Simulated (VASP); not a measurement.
# Zr3O (P6_322) in VASP: further runs

Runs on Zr3O. Level: PBEsol. Tasks: single point.

All numbers are computed with VASP 6.6.1; they aren't measurements. Logs are shortened: lines on timing, memory, paths and dates and some standing lists are left out, and cuts for length are marked.

### Step 1. The cell of the first run

Symmetry: P6_322, No. 182, hexagonal system. The conventional cell has a = 5.711 Å, b = 5.711 Å, c = 4.930 Å, α = 90.00°, β = 90.00°, γ = 120.00°. Within 3.4 Å of Zr (site symmetry 2) lie 2 O at 2.27 Å and 12 Zr at 3.11 to 3.30 Å. Within 3.0 Å of O (site symmetry 32) lie 6 Zr at 2.27 Å.

### Step 2. Single point, PBEsol

INCAR reads:

```
  PREC = Accurate
  ENCUT = 520
  EDIFF = 1E-7
  ISMEAR = 0
  SIGMA = 0.15
  LREAL = False
  LASPH = True
  NELM = 80
  ALGO = Normal
  ISIF = 2
  LWAVE = False
  LCHARG = True
  GGA = PS
  LELF = True
  LVHAR = True
  NBANDS = 52
```

KPOINTS reads:

```
Automatic mesh
0
Gamma
  9 9 8
```

POSCAR reads:

```
Zr3O
1.0
    5.7109074789      0.0000000000      0.0000000000
   -2.8554537395      4.9457909554      0.0000000000
    0.0000000000      0.0000000000      4.9296553358
Zr O
6 2
Direct
    0.3327567562      0.0000000000      0.0000000000
    0.3327567562      0.3327567562      0.5000000000
    0.0000000000      0.3327567562      0.0000000000
    0.6672432438      0.0000000000      0.5000000000
    0.6672432438      0.6672432438      0.0000000000
    0.0000000000      0.6672432438      0.5000000000
    0.3333333333      0.6666666667      0.2500000000
    0.6666666667      0.3333333333      0.7500000000
```

Potentials or basis: VASP PAW PBE potentials, release 64 (Zr_sv, O).

On the command line:

```
$ cat potpaw_PBE.64/Zr_sv/POTCAR potpaw_PBE.64/O/POTCAR > POTCAR
$ mpirun -np 1 vasp_std > vasp.out
```

OUTCAR:

```text
PREC = Accurate
   ENCUT = 520
   EDIFF = 1E-7
   ISMEAR = 0
   LREAL = False
   LASPH = True
   NELM = 80
   ISIF = 2
   GGA = PS

 ion  position               nearest neighbor table
   1  0.333  0.000  0.000-   7 2.27   8 2.27   6 3.11   6 3.11   2 3.11   2 3.11   4 3.12   4 3.12
                             5 3.29   3 3.29   3 3.30   5 3.30   3 3.30   5 3.30
   2  0.333  0.333  0.500-   8 2.27   7 2.27   3 3.11   3 3.11   1 3.11   1 3.11   5 3.12   5 3.12
                             4 3.29   6 3.29   6 3.30   4 3.30   4 3.30   6 3.30
   3  0.000  0.333  0.000-   8 2.27   7 2.27   4 3.11   4 3.11   2 3.11   2 3.11   6 3.12   6 3.12
                             5 3.29   1 3.29   5 3.30   1 3.30   1 3.30   5 3.30
   4  0.667  0.000  0.500-   8 2.27   7 2.27   3 3.11   3 3.11   5 3.11   5 3.11   1 3.12   1 3.12
                             2 3.29   6 3.29   6 3.30   2 3.30   6 3.30   2 3.30
   5  0.667  0.667  0.000-   7 2.27   8 2.27   6 3.11   6 3.11   4 3.11   4 3.11   2 3.12   2 3.12
                             1 3.29   3 3.29   3 3.30   1 3.30   1 3.30   3 3.30
   6  0.000  0.667  0.500-   7 2.27   8 2.27   1 3.11   1 3.11   5 3.11   5 3.11   3 3.12   3 3.12
                             2 3.29   4 3.29   2 3.30   4 3.30   4 3.30   2 3.30
   7  0.333  0.667  0.250-   6 2.27   1 2.27   4 2.27   3 2.27   5 2.27   2 2.27
   8  0.667  0.333  0.750-   3 2.27   4 2.27   1 2.27   6 2.27   2 2.27   5 2.27

  LATTYP: Found a hexagonal cell.
 ALAT       =     5.7109074789
 C/A-ratio  =     0.8632000000

  Lattice vectors:

 A1 = (   5.7109074789,   0.0000000000,   0.0000000000)
 A2 = (  -2.8554537395,   4.9457909554,   0.0000000000)
 A3 = (   0.0000000000,   0.0000000000,   4.9296553358)

Analysis of symmetry for initial positions (statically):
=====================================================================
 Subroutine PRICEL returns:
 Original cell was already a primitive cell.

 Routine SETGRP: Setting up the symmetry group for a
 hexagonal supercell.

 Subroutine GETGRP returns: Found 12 space group operations
 (whereof  6 operations were pure point group operations)
 out of a pool of 24 trial point group operations.

The static configuration has the point symmetry D_3 .
 The point group associated with its full space group is D_6 .

Analysis of symmetry for dynamics (positions and initial velocities):
=====================================================================
 Subroutine PRICEL returns:
 Original cell was already a primitive cell.

 Routine SETGRP: Setting up the symmetry group for a
 hexagonal supercell.

 Subroutine GETGRP returns: Found 12 space group operations
 (whereof  6 operations were pure point group operations)
 out of a pool of 24 trial point group operations.

The dynamic configuration has the point symmetry D_3 .
 The point group associated with its full space group is D_6 .

 Subroutine INISYM returns: Found 12 space group operations
 (whereof  6 operations are pure point group operations),
 and found     1 'primitive' translations

----------------------------------------------------------------------------------------

                                     Primitive cell

  volume of cell :     139.2379

  direct lattice vectors                    reciprocal lattice vectors
     5.710907479  0.000000000  0.000000000     0.175103520  0.101096064  0.000000000
    -2.855453740  4.945790955  0.000000000     0.000000000  0.202192128  0.000000000
     0.000000000  0.000000000  4.929655336     0.000000000  0.000000000  0.202853938

  length of vectors
     5.710907479  5.710907479  4.929655336     0.202192128  0.202192128  0.202853938

  position of ions in fractional coordinates (direct lattice)
     0.332756756  0.000000000  0.000000000
     0.332756756  0.332756756  0.500000000
     0.000000000  0.332756756  0.000000000
     0.667243244  0.000000000  0.500000000
     0.667243244  0.667243244  0.000000000
     0.000000000  0.667243244  0.500000000
     0.333333333  0.666666667  0.250000000
     0.666666667  0.333333333  0.750000000

  ion indices of the primitive-cell ions
   primitive index   ion index
                 1           1
                 2           2
                 3           3
                 4           4
                 5           5
                 6           6
                 7           7
                 8           8

----------------------------------------------------------------------------------------

 KPOINTS: Automatic mesh

Automatic generation of k-mesh.
 Grid dimensions read from file:
 generate k-points for:    9    9    8

 Generating k-lattice:

  Cartesian coordinates                     Fractional coordinates (reciprocal lattice)
     0.019455947  0.011232896  0.000000000     0.111111111 -0.000000000  0.000000000
     0.000000000  0.022465792  0.000000000     0.000000000  0.111111111  0.000000000
     0.000000000  0.000000000  0.025356742     0.000000000  0.000000000  0.125000000

  Length of vectors
     0.022465792  0.022465792  0.025356742

  Shift w.r.t. Gamma in fractional coordinates (k-lattice)
     0.000000000  0.000000000  0.000000000

 Subroutine IBZKPT returns following result:
 ===========================================

 Found     60 irreducible k-points:

 Following reciprocal coordinates:
            Coordinates               Weight
  0.000000  0.000000  0.000000      1.000000
  0.111111  0.000000  0.000000      6.000000
  0.222222  0.000000  0.000000      6.000000
  0.333333  0.000000  0.000000      6.000000
  0.444444  0.000000  0.000000      6.000000
  0.111111  0.111111  0.000000      6.000000
[... 16 lines left out ...]
  0.333333  0.222222  0.125000     24.000000
  0.333333  0.333333  0.125000      4.000000
 [... further k-points ...]
   k-points           NKPTS =     60   k-points in BZ     NKDIM =     60   number of bands    NBANDS=     52
   number of dos      NEDOS =    301   number of ions     NIONS =      8
   total plane-waves  NPLWV =  70560
   dimension x,y,z NGX =    42 NGY =   42 NGZ =   40
   dimension x,y,z NGXF=    84 NGYF=   84 NGZF=   80
   ions per type =               6   2
   NGX,Y,Z   is equivalent  to a cutoff of  12.23, 12.23, 13.49 a.u.
   NGXF,Y,Z  is equivalent  to a cutoff of  24.45, 24.45, 26.98 a.u.
 SYSTEM =  unknown system
   PREC   = accura    normal or accurate (medium, high low for compatibility)
   ISTART =      0    job   : 0-new  1-cont  2-samecut
   ICHARG =      2    charge: 1-file 2-atom 10-const
   ISPIN  =      1    spin polarized calculation?
   LNONCOLLINEAR =      F non collinear calculations
   LSORBIT =      F    spin-orbit coupling
   LASPH  =      T    aspherical Exc in radial PAW
   ENCUT  =  520.0 eV  38.22 Ry    6.18 a.u.  10.62 10.62  9.17*2*pi/ulx,y,z
   NELM   =     80;   NELMIN=  2; NELMDL= -5     # of ELM steps
   EDIFF  = 0.1E-06   stopping-criterion for ELM
   LREAL  =      F    real-space projection
   EDIFFG = 0.1E-05   stopping-criterion for IOM
   NSW    =      0    number of steps for IOM
   IBRION =     -1    ionic relax: 0-MD 1-quasi-New 2-CG
   NFREE  =      0    steps in history (QN), initial steepest desc. (CG)
   ISIF   =      2    stress and relaxation
   ISYM   =      2    0-nonsym 1-usesym 2-fastsym
   POTIM  = 0.5000    time-step for ionic-motion
   TEBEG  =    0.0;   TEEND  =   0.0 temperature during run
   PSTRESS=    0.0 pullay stress
   NELECT =      84.0000    total number of electrons
   NUPDOWN=      -1.0000    fix difference up-down
   EMIN   =  10.00;   EMAX   =-10.00  energy-range for DOS
   EFERMI =   0.00;   METHOD = LEGACY
   ISMEAR =     0;   SIGMA  =   0.15  broadening in eV -4-tet -1-fermi 0-gaus
   EFERMI_NEDOS =   21; number of points for ismear=-14 and -15
   IALGO  =     38    algorithm
   IMIX   =      4    mixing-type and parameters
     AMIX     =   0.40;   BMIX     =  1.00
     AMIX_MAG =   1.60;   BMIX_MAG =  1.00
  volume/ion in A,a.u.               =      17.40       117.45
  Fermi-wavevector in a.u.,A,eV,Ry     =   1.383297  2.614052 26.034894  1.913511
  Thomas-Fermi vector in A             =   2.507908
   LORBIT       =      0    0 simple, 1 ext, 2 COOP (PROOUT), +10 PAW based schemes
   GGA     = PS    functional components
   LHFCALC =     F    Hartree Fock is set to
   AEXX    =    0.0000 exact exchange contribution
   IVDW    =     0    specifies the selected vdW correction
   LEPSILON=     F    determine dielectric tensor
   LRPA    =     F    only Hartree local field effects (RPA)
 non-spin polarized calculation
 Gauss-broadening in eV      SIGMA  =   0.15
  energy-cutoff  :      520.00
  volume of cell :      139.24
 maximum number of plane-waves:      3792
   NGX = 21   NGY = 21   NGZ = 19

 number of electron      84.0000009 magnetization

 Free energy of the ion-electron system (eV)
  ---------------------------------------------------
  ext. energy  EPLUGINS =         0.00000000
  ---------------------------------------------------
  free energy    TOTEN  =       -76.41943758 eV

  energy without entropy =      -76.37071280  energy(sigma->0) =      -76.39507519

 E-fermi :   9.7762     XC(G=0): -11.7810

 val. band max:        9.7570451658   @ k =   0.0000   0.0000   0.3750
 cond. band min:       9.7837735876   @ k =   0.2222   0.0000   0.1250
 fundamental gap:      0.0267284218
 Fermi energy:         9.7762084507

 k-point     1 :       0.0000    0.0000    0.0000
  band No.  band energies     occupation
      1     -38.9831      2.00000
      2     -38.7982      2.00000
      3     -38.7982      2.00000
      4     -38.7973      2.00000
      5     -38.7973      2.00000
      6     -38.7740      2.00000
[... 44 lines left out ...]
     51      12.1719      0.00000
     52      12.8207      0.00000

 k-point     2 :       0.1111    0.0000    0.0000
  band No.  band energies     occupation
      1     -38.9784      2.00000
      2     -38.8141      2.00000
      3     -38.8117      2.00000
      4     -38.7863      2.00000
      5     -38.7847      2.00000
      6     -38.7730      2.00000
[... 44 lines left out ...]
     51      12.1974      0.00000
     52      12.7669      0.00000

 k-point     3 :       0.2222    0.0000    0.0000
  band No.  band energies     occupation
      1     -38.9647      2.00000
      2     -38.8354      2.00000
      3     -38.8246      2.00000
      4     -38.7791      2.00000
      5     -38.7744      2.00000
      6     -38.7704      2.00000
[... 44 lines left out ...]
     51      12.3210      0.00000
     52      12.7624      0.00000
[... 1046 lines left out ...]
 k-point    23 :       0.3333    0.2222    0.1250
  band No.  band energies     occupation
      1     -38.9026      2.00000
      2     -38.8774      2.00000
      3     -38.8587      2.00000
      4     -38.7719      2.00000
      5     -38.7699      2.00000
      6     -38.7688      2.00000
[... 44 lines left out ...]
     51      12.7366      0.00000
     52      12.8896      0.00000

 k-point    24 :       0.3333    0.3333    0.1250
  band No.  band energies     occupation
      1     -38.8824      2.00000
      2     -38.8806      2.00000
      3     -38.8780      2.00000
      4     -38.7710      2.00000
      5     -38.7691      2.00000
      6     -38.7683      2.00000
[... 44 lines left out ...]
     51      12.8625      0.00000
     52      13.1945      0.00000

 [... further k-points ...]
[... 5 lines left out ...]
  --------------------------------------------------------------------------------------
  -------------------------------------------------------------------------------------
  Total       -3.7105591     -3.7105591      6.1006591      0.0000000     -0.0000000      0.0000000
  in kB      -42.6965218    -42.6965218     70.1988343      0.0000000     -0.0000000      0.0000000
  external PRESSURE =      -5.0647364 kB  Pullay stress =       0.0000000 kB

 VOLUME and BASIS-vectors are now :
 -----------------------------------------------------------------------------
  energy-cutoff  :      520.00
  volume of cell :      139.24
      direct lattice vectors                 reciprocal lattice vectors
     5.710907479  0.000000000  0.000000000     0.175103520  0.101096064  0.000000000
    -2.855453740  4.945790955  0.000000000     0.000000000  0.202192128  0.000000000
     0.000000000  0.000000000  4.929655336     0.000000000  0.000000000  0.202853938

 POSITION                                       TOTAL-FORCE (eV/Angst)
 -----------------------------------------------------------------------------------
      1.90034      0.00000      0.00000         0.654661      0.000000     -0.000000
      0.95017      1.64575      2.46483         0.327331      0.566953     -0.000000
     -0.95017      1.64575      0.00000        -0.327331      0.566953     -0.000000
      3.81056      0.00000      2.46483        -0.654661     -0.000000      0.000000
      1.90528      3.30005      0.00000        -0.327331     -0.566953     -0.000000
     -1.90528      3.30005      2.46483         0.327331     -0.566953     -0.000000
     -0.00000      3.29719      1.23241        -0.000000      0.000000     -0.000000
      2.85545      1.64860      3.69724        -0.000000      0.000000      0.000000
 -----------------------------------------------------------------------------------
    total drift:                               -0.000001      0.000000     -0.000000

  FREE ENERGIE OF THE ION-ELECTRON SYSTEM (eV)
  ---------------------------------------------------
  free  energy   TOTEN  =       -76.4194375802 eV

  energy  without entropy=      -76.3707128011  energy(sigma->0) =      -76.39507519
```

It took 3.4 min on 1 thread of Intel Xeon 6975P-C (Granite Rapids), shared host; peak memory 0.46 GiB.

What came out:

```
Free energy            : -76.4194 eV
Pressure               : -0.5 GPa
Largest force          : 0.655 eV/Å
Band gap on the k mesh : zero (bands 42 and 43 overlap by 0.78 eV)
```

Forces on the atoms (eV/Å):
```
Zr   0.655  0.000  0.000
Zr   0.327  0.567  0.000
Zr  -0.327  0.567  0.000
Zr  -0.655  0.000  0.000
Zr  -0.327 -0.567  0.000
Zr   0.327 -0.567  0.000
O    0.000  0.000  0.000
O    0.000  0.000  0.000
```

Stress tensor (GPa, compression positive):
```
-4.27  0.00  0.00
 0.00 -4.27  0.00
 0.00  0.00  7.02
```

Levels at points of the mesh, in eV from the Fermi level:
| k point | band 38 | band 39 | band 40 | band 41 | band 42 | band 43 | band 44 | band 45 | band 46 | band 47 |
| --- | --- | --- | --- | --- | --- | --- | --- | --- | --- | --- |
| (0.00, 0.00, 0.00) | -1.38 | -1.19 | -1.19 | 0.36 | 0.61 | 0.61 | 0.88 | 0.88 | 1.16 | 1.38 |
| (0.00, 0.00, 0.50) | -1.04 | -0.23 | -0.23 | -0.21 | -0.21 | -0.03 | -0.03 | 0.22 | 0.22 | 1.54 |

Caveat: the stress differs along the axes, from -4 to 7 GPa; the PAW data sets were made with another functional, which shifts forces and pressure a little.

### Step 3. Single point, PBEsol

INCAR reads:

```
SYSTEM = Zr3O
ALGO = Normal
EDIFF = 1E-6
ENCUT = 520
GGA = PS
ISIF = 2
ISMEAR = 0
LASPH = .True.
LCHARG = .False.
LREAL = .False.
LWAVE = .False.
NBANDS = 52
NELM = 60
PREC = Accurate
SIGMA = 0.15
```

KPOINTS reads:

```
k-points
0
Gamma
  9 9 8
  0 0 0
```

POSCAR reads:

```
Zr3O
1.0
    5.5842861704      0.0000000000      0.0000000000
   -2.7921430852      4.8361336855      0.0000000000
    0.0000000000      0.0000000000      5.1557455174
Zr O
6 2
Direct
    0.3596178438      0.0000000000      0.0000000000
    0.3596178438      0.3596178438      0.5000000000
    0.0000000000      0.3596178438      0.0000000000
    0.6403821562      0.0000000000      0.5000000000
    0.6403821562      0.6403821562      0.0000000000
    0.0000000000      0.6403821562      0.5000000000
    0.3333333333      0.6666666667      0.2500000000
    0.6666666667      0.3333333333      0.7500000000
```

Potentials or basis: VASP PAW PBE potentials, release 64 (Zr_sv, O).

On the command line:

```
$ cat potpaw_PBE.64/Zr_sv/POTCAR potpaw_PBE.64/O/POTCAR > POTCAR
$ mpirun -np 1 vasp_std > vasp.out
```

OUTCAR:

```text
SYSTEM = Zr3O
   EDIFF = 1E-6
   ENCUT = 520
   GGA = PS
   ISIF = 2
   ISMEAR = 0
   LASPH = .True.
   LREAL = .False.
   NELM = 60
   PREC = Accurate

 ion  position               nearest neighbor table
   1  0.360  0.000  0.000-   7 2.21   8 2.21   4 3.02   4 3.02   5 3.10   3 3.10   3 3.10   5 3.10
                             2 3.27   2 3.27   6 3.27   6 3.27   3 3.48   5 3.48
   2  0.360  0.360  0.500-   7 2.21   8 2.21   5 3.02   5 3.02   4 3.10   4 3.10   6 3.10   6 3.10
                             1 3.27   1 3.27   3 3.27   3 3.27   6 3.48   4 3.48
   3  0.000  0.360  0.000-   8 2.21   7 2.21   6 3.02   6 3.02   1 3.10   1 3.10   5 3.10   5 3.10
[... 1544 lines left out ...]
  Total        3.9379839      3.9379839      3.5681009      0.0000000      0.0000000     -0.0000000
  in kB       45.3134455     45.3134455     41.0572892      0.0000000      0.0000000     -0.0000000
  external PRESSURE =      43.8947267 kB  Pullay stress =       0.0000000 kB

 VOLUME and BASIS-vectors are now :
 -----------------------------------------------------------------------------
  energy-cutoff  :      520.00
  volume of cell :      139.24
      direct lattice vectors                 reciprocal lattice vectors
     5.584286170  0.000000000  0.000000000     0.179073917  0.103388374  0.000000000
    -2.792143085  4.836133686  0.000000000     0.000000000  0.206776749  0.000000000
     0.000000000  0.000000000  5.155745517     0.000000000  0.000000000  0.193958371

 POSITION                                       TOTAL-FORCE (eV/Angst)
 -----------------------------------------------------------------------------------
      2.00821      0.00000      0.00000        -1.293719     -0.000000      0.000000
      1.00410      1.73916      2.57787        -0.646859     -1.120393      0.000000
     -1.00410      1.73916      0.00000         0.646859     -1.120393      0.000000
      3.57608      0.00000      2.57787         1.293719     -0.000000     -0.000000
      1.78804      3.09697      0.00000         0.646859      1.120393     -0.000000
     -1.78804      3.09697      2.57787        -0.646859      1.120393      0.000000
     -0.00000      3.22409      1.28894         0.000000     -0.000000      0.000000
      2.79214      1.61204      3.86681         0.000000     -0.000000      0.000000
 -----------------------------------------------------------------------------------
    total drift:                               -0.000001      0.000000     -0.000000

  FREE ENERGIE OF THE ION-ELECTRON SYSTEM (eV)
  ---------------------------------------------------
  free  energy   TOTEN  =       -76.2314207814 eV

  energy  without entropy=      -76.1379823043  energy(sigma->0) =      -76.18470154
```

stdout:

```text
POSCAR found type information on POSCAR ZrO
 POSCAR found :  2 types and       8 ions
 scaLAPACK will be used
 -----------------------------------------------------------------------------
|                                                                             |
|                                                                             |
|     You enforced a specific xc type in the INCAR file but a different       |
|     I HOPE YOU KNOW WHAT YOU ARE DOING!                                     |
|                                                                             |
 -----------------------------------------------------------------------------

 LDA part: xc-table for (Slater+PW92), standard interpolation
 POSCAR, INCAR and KPOINTS ok, starting setup
 FFT: planning ... GRIDC
 FFT: planning ... GRID_SOFT
 FFT: planning ... GRID
 WAVECAR not read
 entering main loop
```

It took 3 min on 1 thread of Intel Xeon 6975P-C (Granite Rapids), shared host; peak memory 0.45 GiB.

Results:

| Item | Value |
| --- | --- |
| Free energy | -76.2314 eV |
| Pressure | 4.4 GPa |
| Largest force | 1.294 eV/Å |
| Band gap on the k mesh | zero (bands 42 and 43 overlap by 0.75 eV) |

Forces on the atoms (eV/Å):
```
Zr  -1.294  0.000  0.000
Zr  -0.647 -1.120  0.000
Zr   0.647 -1.120  0.000
Zr   1.294  0.000  0.000
Zr   0.647  1.120  0.000
Zr  -0.647  1.120  0.000
O    0.000  0.000  0.000
O    0.000  0.000  0.000
```

Caveat: the cell stands under pressure; the PAW data sets were made with another functional, which shifts forces and pressure a little.

The gap in the log of VASP goes by the Fermi energy; the results here count the filled bands.